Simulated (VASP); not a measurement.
PrAlF: single point with PBE

Crystal: PrAlF.

```
Pr Al F
1.0
     3.65923    0.00000    0.00000
     0.00000    3.65923    0.00000
     0.00000    0.00000    7.74692
Pr Al F
2 2 2
Direct
  0.00000 0.50000 0.65030
  0.50000 0.00000 0.34970
  0.00000 0.50000 0.08390
  0.50000 0.00000 0.91610
  0.00000 0.50000 0.33000
  0.50000 0.00000 0.67000
```

The cell was generated, and may not be a known phase.

```json
{
  "Program": "VASP 6.6.1",
  "Task": "single point",
  "Functional": "PBE",
  "Potentials or basis": "VASP PAW PBE potentials, release 64 (Pr_3, Al, F), 4f in core",
  "Cutoff": "600 eV",
  "k mesh": "6 × 6 × 2",
  "Occupations": "gaussian, width 0.1 eV",
  "Spin": "no spin polarisation",
  "Dipole correction": "no",
  "Further INCAR settings": "ALGO = Normal; EDIFF = 1e-06; NBANDS = 30"
}
```

```
Pressure               : 10.3 GPa
Largest force          : 2.202 eV/Å
Band gap on the k mesh : zero (bands 21 and 22 overlap by 3.21 eV)
```

Forces in eV/Å, atoms in the order of the input:
```
Pr   0.000  0.000  1.119
Pr   0.000  0.000 -1.119
Al   0.000  0.000 -2.202
Al   0.000  0.000  2.202
F    0.000  0.000  0.555
F    0.000  0.000 -0.555
```

Stress tensor (GPa, compression positive):
```
 6.54  0.00  0.00
 0.00  6.54  0.00
 0.00  0.00 17.76
```

Levels at points of the mesh, in eV from the Fermi level:
```csv
k point,band 19,band 20,band 21,band 22,band 23,band 24
"(0.00, 0.00, 0.00)",-1.60,-0.66,-0.63,-0.03,-0.03,0.79
"(0.50, 0.00, 0.00)",-0.90,-0.90,1.00,1.00,1.90,1.90
"(0.50, 0.50, 0.00)",-2.73,-2.73,-0.21,-0.21,0.41,0.41
"(0.00, 0.00, 0.50)",-2.60,-0.78,0.52,0.57,0.68,0.68
"(0.50, 0.00, 0.50)",-0.65,-0.65,-0.01,-0.01,1.90,1.90
"(0.50, 0.50, 0.50)",-2.34,-2.34,-2.21,-2.21,0.48,0.48
```

Wall time 81 s on 1 thread of Intel(R) Xeon(R) Platinum 8375C CPU @ 2.90GHz (Ice Lake), with other jobs on the host, peak memory 0.27 GiB.

Caveat: the k points lie up to 0.41 Å⁻¹ apart, too coarse for converged energies and pressures of a metal; spin-orbit coupling is left out, which moves the levels of the heavy elements; the 4f electrons are frozen in the core, so they carry no moment and show no levels; the run has no spin polarisation; forces of over 1 eV/Å act on the atoms, so gaps and moduli don't describe the material at rest. Spin polarisation is off, so any magnetic state and its effect on volume and gap are missing.
